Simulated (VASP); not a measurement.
Wanted: the native input for a VASP 6.6.1 run.

- Task: single point
- Functional: PBEsol
- Potentials or basis: VASP PAW PBE potentials, release 64 (Hf_pv, Ge_d)
- Cutoff: 500 eV
- k mesh: 10 × 10 × 10
- Occupations: gaussian, width 0.01 eV
- Spin: no spin polarisation
- Dipole correction: no
- Further INCAR settings: ALGO = Normal; EDIFF = 1e-06; NBANDS = 19

The structure of HfGe lies in POSCAR:

```
HfGe
1.0
    0.0000000000      2.7008290418      2.7008290418
    2.7008290418      0.0000000000      2.7008290418
    2.7008290418      2.7008290418      0.0000000000
Hf Ge
1 1
Direct
    0.0000000000      0.0000000000      0.0000000000
    0.2500000000      0.2500000000      0.2500000000
```

The input as run:

INCAR

```
SYSTEM = HfGe
PREC     = Accurate       ! precision mode
ENCUT    = 500            ! plane-wave cutoff, eV
EDIFF    = 1E-6           ! SCF threshold, eV
ISMEAR   = 0              ! smearing method
SIGMA    = 0.01           ! smearing width, eV
LREAL    = .FALSE.        ! projectors in reciprocal space
LASPH    = .TRUE.         ! aspherical terms in the spheres
NELM     = 120            ! most SCF steps
ALGO     = Normal         ! electronic algorithm
ISIF     = 2              ! what is computed and relaxed
LWAVE    = .FALSE.        ! write WAVECAR
LCHARG   = .FALSE.        ! write CHGCAR
GGA      = PS             ! functional
NBANDS   = 19             ! bands
GGA_COMPAT= .FALSE.
```

KPOINTS

```
Automatic mesh
0
G
  10 10 10
  0 0 0
```

Potentials or basis: VASP PAW PBE potentials, release 64 (Hf_pv, Ge_d).

Command:

```console
$ cat potpaw_PBE.64/Hf_pv/POTCAR potpaw_PBE.64/Ge_d/POTCAR > POTCAR
$ mpirun -np 1 vasp_std > vasp.out
```

It gave:

```
Pressure               : 40.6 GPa
Band gap on the k mesh : zero (bands 12 and 13 overlap by 0.44 eV)
```

Caveat: the cell stands under pressure; the PAW data sets were made with another functional, which shifts forces and pressure a little; spin-orbit coupling is left out, which moves the levels of the heavy elements.

Run time: 26 s on 1 thread of Intel Xeon 8481C, on a shared host, peak memory 0.18 GiB.
